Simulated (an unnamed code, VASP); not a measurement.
Two plane-wave programs on InAs

```xyz
8
Lattice="8.0160 0.0000 0.0000 0.0000 5.6869 0.0000 0.0000 0.0000 4.2418" Properties=species:S:1:pos:R:3 pbc="T T T"
In    6.0120    0.0000    2.1138
In    0.0000    2.8434    0.0000
In    2.0040    0.0000    2.1280
In    4.0080    2.8434    0.0000
As    6.0120    2.8434    2.3602
As    0.0000    0.0000    0.0000
As    2.0040    2.8434    1.8816
As    4.0080    0.0000    0.0000
```

Alike in both runs: functional PBE; k mesh 2 × 4 × 4; occupations gaussian, width 0.1 eV; no spin polarisation.

The unnamed code relaxed the structure, and its values are those at the end. VASP's run is a single point on that final structure, the one shown.

|  | VASP | unnamed code |
| --- | --- | --- |
| version | VASP 6.6.1 | unnamed code |
| potentials or method | VASP PAW PBE potentials, release 64 (In_d, As) | scalar-relativistic, plane waves, PAW |
| plane-wave cutoff (eV) | 520 | 420 |
| valence electrons in the cell | 72 | 112 |

```csv
,VASP,unnamed code,unnamed code less VASP
gap on the k mesh at the Fermi level (eV),none,none,-
pressure (GPa),0.1,0.0,-0.04
rms of the force components (eV/Å),0.006,0.005,-0.0012
```

A gap of «none» marks a metal or a gap that the smearing closes. VASP's potentials hold 72 valence electrons a cell and the unnamed code's 112, so a difference there can come from the potentials and not from the codes.

The k mesh is coarse, so the values compare programs but aren't converged.

How long it took:

- unnamed code: 229 s of wall time on 1 thread of an Arm Neoverse V1, started by `dft run input.yaml --threads 1 --pin off --max-ram 2560MiB --backend cpu --events-out ev --progress --plain --runs-dir out`.

Each run was timed once on a shared host, so it is rough. The unnamed code's time covers its whole relaxation, of 12 steps. The unnamed code was a development build. These times show the scale of the cost.
